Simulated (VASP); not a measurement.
# GaSb (I-4m2) in VASP: notebook, part 2 of 2

VASP 6.6.1. Earlier steps stand in the parts before.

### Step 4. Single point, PBE

This run uses another cell than the first one, of 22.98 Å³/atom.

Input file INCAR:

```
  PREC = Accurate
  ENCUT = 520
  EDIFF = 1E-7
  ISMEAR = 0
  SIGMA = 0.15
  LREAL = False
  LASPH = True
  NELM = 100
  ALGO = Normal
  ISIF = 2
  LWAVE = False
  LCHARG = False
  GGA = PE
  NBANDS = 16
```

Input file KPOINTS:

```
Automatic mesh
0
Gamma
  16 16 16
```

Input file POSCAR:

```
GaSb
1.0
   -2.7659365100      2.7659365100      1.5021000000
    2.7659365100     -2.7659365100      1.5021000000
    2.7659365100      2.7659365100     -1.5021000000
Ga Sb
1 1
Direct
    0.2500000000      0.7500000000      0.5000000000
    0.0000000000      0.0000000000      0.0000000000
```

Potentials or basis: VASP PAW PBE potentials, release 64 (Ga_d, Sb).

The run is started by

```console
cat potpaw_PBE.64/Ga_d/POTCAR potpaw_PBE.64/Sb/POTCAR > POTCAR
mpirun -np 1 vasp_std > vasp.out
```

OUTCAR:

```text
PREC = Accurate
   ENCUT = 520
   EDIFF = 1E-7
   ISMEAR = 0
   LREAL = False
   LASPH = True
   NELM = 100
   ISIF = 2
   GGA = PE

 ion  position               nearest neighbor table
   1  0.250  0.750  0.500-   2 2.87   2 2.87   2 2.87   2 2.87
   2  0.000  0.000  0.000-   1 2.87   1 2.87   1 2.87   1 2.87

  LATTYP: Found a body centered tetragonal cell.
 ALAT       =     5.5318730200
 C/A-ratio  =     0.5430710338

  Lattice vectors:

 A1 = (  -2.7659365100,   2.7659365100,   1.5021000000)
 A2 = (   2.7659365100,  -2.7659365100,   1.5021000000)
 A3 = (   2.7659365100,   2.7659365100,  -1.5021000000)

Analysis of symmetry for initial positions (statically):
=====================================================================
 Subroutine PRICEL returns:
 Original cell was already a primitive cell.

 Routine SETGRP: Setting up the symmetry group for a
 body centered tetragonal supercell.

 Subroutine GETGRP returns: Found  8 space group operations
 (whereof  8 operations were pure point group operations)
 out of a pool of 16 trial point group operations.

The static configuration has the point symmetry D_2d.

Analysis of symmetry for dynamics (positions and initial velocities):
=====================================================================
 Subroutine PRICEL returns:
 Original cell was already a primitive cell.

 Routine SETGRP: Setting up the symmetry group for a
 body centered tetragonal supercell.

 Subroutine GETGRP returns: Found  8 space group operations
 (whereof  8 operations were pure point group operations)
 out of a pool of 16 trial point group operations.

The dynamic configuration has the point symmetry D_2d.

 Subroutine INISYM returns: Found  8 space group operations
 (whereof  8 operations are pure point group operations),
 and found     1 'primitive' translations

----------------------------------------------------------------------------------------

                                     Primitive cell

  volume of cell :      45.9667

  direct lattice vectors                    reciprocal lattice vectors
    -2.765936510  2.765936510  1.502100000     0.000000000  0.180770599  0.332867319
     2.765936510 -2.765936510  1.502100000     0.180770599  0.000000000  0.332867319
     2.765936510  2.765936510 -1.502100000     0.180770599  0.180770599  0.000000000

  length of vectors
     4.190120996  4.190120996  4.190120996     0.378785773  0.378785773  0.255648233

  position of ions in fractional coordinates (direct lattice)
     0.250000000  0.750000000  0.500000000
     0.000000000  0.000000000  0.000000000

  ion indices of the primitive-cell ions
   primitive index   ion index
                 1           1
                 2           2

----------------------------------------------------------------------------------------

 KPOINTS: Automatic mesh

Automatic generation of k-mesh.
 Grid dimensions read from file:
 generate k-points for:   16   16   16

 Generating k-lattice:

  Cartesian coordinates                     Fractional coordinates (reciprocal lattice)
     0.000000000  0.011298162  0.020804207     0.062500000  0.000000000 -0.000000000
     0.011298162  0.000000000  0.020804207     0.000000000  0.062500000 -0.000000000
     0.011298162  0.011298162  0.000000000     0.000000000  0.000000000  0.062500000

  Length of vectors
     0.023674111  0.023674111  0.015978015

  Shift w.r.t. Gamma in fractional coordinates (k-lattice)
     0.000000000  0.000000000  0.000000000

 Subroutine IBZKPT returns following result:
 ===========================================

 Found    349 irreducible k-points:

 Following reciprocal coordinates:
            Coordinates               Weight
  0.000000  0.000000  0.000000      1.000000
  0.062500  0.000000 -0.000000      8.000000
  0.125000  0.000000 -0.000000      8.000000
  0.187500  0.000000 -0.000000      8.000000
  0.250000  0.000000 -0.000000      8.000000
  0.312500  0.000000 -0.000000      8.000000
[... 16 lines left out ...]
 -0.125000  0.062500  0.000000     16.000000
 -0.062500  0.062500  0.000000      4.000000
 [... further k-points ...]
   k-points           NKPTS =    349   k-points in BZ     NKDIM =    349   number of bands    NBANDS=     16
   number of dos      NEDOS =    301   number of ions     NIONS =      2
   total plane-waves  NPLWV =  32768
   dimension x,y,z NGX =    32 NGY =   32 NGZ =   32
   dimension x,y,z NGXF=    64 NGYF=   64 NGZF=   64
   ions per type =               1   1
   NGX,Y,Z   is equivalent  to a cutoff of  12.70, 12.70, 12.70 a.u.
   NGXF,Y,Z  is equivalent  to a cutoff of  25.39, 25.39, 25.39 a.u.
 SYSTEM =  unknown system
   PREC   = accura    normal or accurate (medium, high low for compatibility)
   ISTART =      0    job   : 0-new  1-cont  2-samecut
   ICHARG =      2    charge: 1-file 2-atom 10-const
   ISPIN  =      1    spin polarized calculation?
   LNONCOLLINEAR =      F non collinear calculations
   LSORBIT =      F    spin-orbit coupling
   LASPH  =      T    aspherical Exc in radial PAW
   ENCUT  =  520.0 eV  38.22 Ry    6.18 a.u.   7.79  7.79  7.79*2*pi/ulx,y,z
   NELM   =    100;   NELMIN=  2; NELMDL= -5     # of ELM steps
   EDIFF  = 0.1E-06   stopping-criterion for ELM
   LREAL  =      F    real-space projection
   EDIFFG = 0.1E-05   stopping-criterion for IOM
   NSW    =      0    number of steps for IOM
   IBRION =     -1    ionic relax: 0-MD 1-quasi-New 2-CG
   NFREE  =      0    steps in history (QN), initial steepest desc. (CG)
   ISIF   =      2    stress and relaxation
   ISYM   =      2    0-nonsym 1-usesym 2-fastsym
   POTIM  = 0.5000    time-step for ionic-motion
   TEBEG  =    0.0;   TEEND  =   0.0 temperature during run
   PSTRESS=    0.0 pullay stress
   NELECT =      18.0000    total number of electrons
   NUPDOWN=      -1.0000    fix difference up-down
   EMIN   =  10.00;   EMAX   =-10.00  energy-range for DOS
   EFERMI =   0.00;   METHOD = LEGACY
   ISMEAR =     0;   SIGMA  =   0.15  broadening in eV -4-tet -1-fermi 0-gaus
   EFERMI_NEDOS =   21; number of points for ismear=-14 and -15
   IALGO  =     38    algorithm
   IMIX   =      4    mixing-type and parameters
     AMIX     =   0.40;   BMIX     =  1.00
     AMIX_MAG =   1.60;   BMIX_MAG =  1.00
  volume/ion in A,a.u.               =      22.98       155.10
  Fermi-wavevector in a.u.,A,eV,Ry     =   1.197709  2.263341 19.517645  1.434506
  Thomas-Fermi vector in A             =   2.333617
   LORBIT       =      0    0 simple, 1 ext, 2 COOP (PROOUT), +10 PAW based schemes
   GGA     = PE    functional components
   LHFCALC =     F    Hartree Fock is set to
   AEXX    =    0.0000 exact exchange contribution
   IVDW    =     0    specifies the selected vdW correction
   LEPSILON=     F    determine dielectric tensor
   LRPA    =     F    only Hartree local field effects (RPA)
 non-spin polarized calculation
 Gauss-broadening in eV      SIGMA  =   0.15
  energy-cutoff  :      520.00
  volume of cell :       45.97
 maximum number of plane-waves:      1261
   NGX = 15   NGY = 15   NGZ = 15

 number of electron      17.9999991 magnetization

 Free energy of the ion-electron system (eV)
  ---------------------------------------------------
  ext. energy  EPLUGINS =         0.00000000
  ---------------------------------------------------
  free energy    TOTEN  =        -6.95935669 eV

  energy without entropy =       -6.95017395  energy(sigma->0) =       -6.95476532

 E-fermi :   7.1424     XC(G=0): -10.4600

 val. band max:        7.1187788673   @ k =  -0.2500   0.2500   0.2500
 cond. band min:       7.1440942448   @ k =  -0.3125   0.1875   0.0625
 fundamental gap:      0.0253153775
 Fermi energy:         7.1423916441

 k-point     1 :       0.0000    0.0000    0.0000
  band No.  band energies     occupation
      1      -7.8949      2.00000
      2      -7.7806      2.00000
      3      -7.7751      2.00000
      4      -7.7256      2.00000
      5      -7.7256      2.00000
      6      -5.2321      2.00000
[... 8 lines left out ...]
     15      17.4559      0.00000
     16      17.5434      0.00000
[... 419 lines left out ...]
 k-point    24 :      -0.0625    0.0625    0.0000
  band No.  band energies     occupation
      1      -7.8945      2.00000
      2      -7.7814      2.00000
      3      -7.7746      2.00000
      4      -7.7257      2.00000
      5      -7.7253      2.00000
      6      -5.1984      2.00000
[... 8 lines left out ...]
     15      17.5212      0.00000
     16      17.6559      0.00000

 [... further k-points ...]
[... 5 lines left out ...]
  --------------------------------------------------------------------------------------
  -------------------------------------------------------------------------------------
  Total        0.5807261      0.5807261      1.4389588      0.0000000      0.0000000      0.0000000
  in kB       20.2413141     20.2413141     50.1551682      0.0000000      0.0000000      0.0000000
  external PRESSURE =      30.2125988 kB  Pullay stress =       0.0000000 kB

 VOLUME and BASIS-vectors are now :
 -----------------------------------------------------------------------------
  energy-cutoff  :      520.00
  volume of cell :       45.97
      direct lattice vectors                 reciprocal lattice vectors
    -2.765936510  2.765936510  1.502100000     0.000000000  0.180770599  0.332867319
     2.765936510 -2.765936510  1.502100000     0.180770599  0.000000000  0.332867319
     2.765936510  2.765936510 -1.502100000     0.180770599  0.180770599  0.000000000

 POSITION                                       TOTAL-FORCE (eV/Angst)
 -----------------------------------------------------------------------------------
      2.76594     -0.00000      0.75105        -0.000000     -0.000000      0.000000
      0.00000      0.00000      0.00000         0.000000      0.000000     -0.000000
 -----------------------------------------------------------------------------------
    total drift:                                0.000000     -0.000000      0.000000

  FREE ENERGIE OF THE ION-ELECTRON SYSTEM (eV)
  ---------------------------------------------------
  free  energy   TOTEN  =        -6.9593566861 eV

  energy  without entropy=       -6.9501739519  energy(sigma->0) =       -6.95476532
```

OSZICAR:

```text
N       E                     dE             d eps       ncg     rms          rms(c)
DAV:   1     0.834577634691E+02    0.83458E+02   -0.82843E+03 11208   0.151E+03
DAV:   2    -0.836001428591E+00   -0.84294E+02   -0.81443E+02 13240   0.320E+02
DAV:   3    -0.687232203734E+01   -0.60363E+01   -0.60103E+01 13488   0.635E+01
DAV:   4    -0.697361050956E+01   -0.10129E+00   -0.10127E+00 13872   0.909E+00
DAV:   5    -0.697592207030E+01   -0.23116E-02   -0.23115E-02 14016   0.125E+00    0.260E+00
DAV:   6    -0.696146361768E+01    0.14458E-01   -0.35020E-02 14656   0.316E+00    0.148E+00
DAV:   7    -0.695938220241E+01    0.20814E-02   -0.10563E-02 16424   0.117E+00    0.246E-01
DAV:   8    -0.695934461013E+01    0.37592E-04   -0.12907E-03 14768   0.475E-01    0.442E-02
DAV:   9    -0.695935503988E+01   -0.10430E-04   -0.77816E-05 13304   0.662E-02    0.167E-02
DAV:  10    -0.695935735694E+01   -0.23171E-05   -0.63505E-06 15136   0.186E-02    0.302E-03
DAV:  11    -0.695935692375E+01    0.43319E-06   -0.72055E-07 14488   0.973E-03    0.156E-03
DAV:  12    -0.695935667334E+01    0.25040E-06   -0.52326E-08  9192   0.151E-03    0.470E-04
DAV:  13    -0.695935668607E+01   -0.12724E-07   -0.11661E-08  7352   0.121E-03
   1 F= -.69593567E+01 E0= -.69547653E+01  d E =-.918273E-02
```

It took 82 s on 1 thread of Intel Xeon 6975P-C (Granite Rapids), shared host; peak memory 0.39 GiB.

What came out:

```
Free energy            : -6.9594 eV
Pressure               : 3.0 GPa
Band gap on the k mesh : zero (bands 9 and 10 overlap by 4.56 eV)
```

Caveat: the cell stands under pressure; spin-orbit coupling is left out, which moves the levels of the heavy elements.

### Step 5. Single point, PBE

This run uses another cell than the first one, of 23.00 Å³/atom.

Input file INCAR:

```
SYSTEM = GaSb
PREC = Accurate ; ENCUT = 520
EDIFF = 1E-6 ; ISMEAR = 0
SIGMA = 0.15 ; LREAL = .FALSE.
LASPH = .TRUE. ; NELM = 60
ALGO = Normal ; ISIF = 2
LWAVE = .FALSE. ; LCHARG = .TRUE.
GGA = PE ; LELF = .TRUE.
LVHAR = .TRUE. ; NBANDS = 16
```

Input file KPOINTS:

```
regular mesh
0
G
  16 16 16
  0 0 0
```

Input file POSCAR:

```
GaSb
1.0
   -2.6968000000      2.6968000000      1.5811567257
    2.6968000000     -2.6968000000      1.5811567257
    2.6968000000      2.6968000000     -1.5811567257
Ga Sb
1 1
Direct
    0.2500000000      0.7500000000      0.5000000000
    0.0000000000      0.0000000000      0.0000000000
```

The run is started by

```console
cat potpaw_PBE.64/Ga_d/POTCAR potpaw_PBE.64/Sb/POTCAR > POTCAR
mpirun -np 1 vasp_std > vasp.out
```

Wall time 67 s (1 thread of Intel Xeon 6975P-C (Granite Rapids), shared host); peak memory 0.38 GiB.

It converged, with:

* Free energy: -6.9673 eV
* Pressure: 3.1 GPa
* Band gap on the k mesh: zero (bands 9 and 10 overlap by 5.13 eV)

Stress tensor (GPa, compression positive):
```
3.78 0.00 0.00
0.00 3.78 0.00
0.00 0.00 1.82
```

Levels at points of the mesh, in eV from the Fermi level:
```tsv
k point	band 6	band 7	band 8	band 9	band 10	band 11	band 12	band 13
(0.00, 0.00, 0.00)	-12.30	-2.65	-1.93	-1.93	3.40	5.07	7.43	7.43
(0.50, 0.00, 0.00)	-8.49	-5.89	-2.44	-1.66	-1.20	2.31	3.43	5.35
(0.50, 0.50, 0.00)	-10.69	-8.32	0.07	1.80	2.41	2.55	4.56	6.44
(0.50, 0.50, 0.50)	-9.36	-6.01	-5.24	-5.24	3.30	4.74	11.02	11.02
```

Caveat: the cell stands under pressure; spin-orbit coupling is left out, which moves the levels of the heavy elements.

### Step 6. Overview

```csv
cell,gap on the mesh (eV),pressure (GPa)
"a = 3.967 Å, angles 99.1, 99.1, 133.0°, 2 atoms",none,11.6
"a = 4.070 Å, angles 99.6, 99.6, 131.9°, 2 atoms",none,4.3
"a = 4.190 Å, angles 97.4, 97.4, 138.0°, 2 atoms",none,3.0
"a = 4.129 Å, angles 98.4, 98.4, 135.0°, 2 atoms",none,3.1
```

Alike in all rows: task single point; level PBE; potentials or basis VASP PAW PBE potentials, release 64 (Ga_d, Sb); no spin polarisation; k mesh 16 × 16 × 16; cutoff (eV) 520; smearing gaussian 0.15 eV.

Caveats: spin-orbit coupling is left out, which moves the levels of the heavy elements; the cell stands under pressure (at least some runs); the stress differs along the axes, from 6 to 14 GPa (at least some runs); the stress differs along the axes, from 0 to 6 GPa (at least some runs).

Total energies depend on the potentials used, so only differences within one code and one set of settings carry meaning.

The gap in the log of VASP goes by the Fermi energy; the results here count the filled bands.